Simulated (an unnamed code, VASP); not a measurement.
**CdTe: VASP beside the unnamed code**

```
Cd Te
1.0
     0.07871    3.29307    3.29307
     3.29307    0.07871    3.29307
     3.29307    3.29307    0.07871
Cd Te
1 1
Direct
  0.00242 0.00242 0.00242
  0.24758 0.24758 0.24758
```

Change from the starting cell: epitaxial_111 strain -2.0%.

Alike in both runs: task single point; functional r2SCAN; k mesh 6 × 6 × 6; no spin polarisation.

```csv
,VASP,unnamed code
version,VASP 6.6.1,unnamed code
potentials or method,"VASP PAW PBE potentials, release 64 (Cd, Te)","plane waves, PAW"
plane-wave cutoff (eV),520,500
occupations,"gaussian, width 0.01 eV",fixed
valence electrons in the cell,18,36
```

```csv
,VASP,unnamed code,unnamed code less VASP
gap on the k mesh at the Fermi level (eV),1.15,1.15,+0.007
pressure (GPa),1.1,1.0,-0.12
"traceless stress, the component that is largest in VASP (GPa)",-0.50,-0.49,+0.003
```

VASP's potentials were made for PBE, not for r2SCAN. VASP's potentials hold 18 valence electrons a cell and the unnamed code's 36, so a difference there can come from the potentials and not from the codes.

Spin-orbit coupling is off throughout.

Time and hardware:

- unnamed code: 5.4 s of wall time on 2 threads of an AMD EPYC 7R13 (Zen 3), started by `dft run input.yaml --threads 2 --pin off --max-ram 29491MiB --backend cpu --events-out ev --progress --plain --runs-dir out`.

Each run was timed once on a host shared with other jobs, which can slow it. A time includes anything else that the run computed. The unnamed code was a development build.
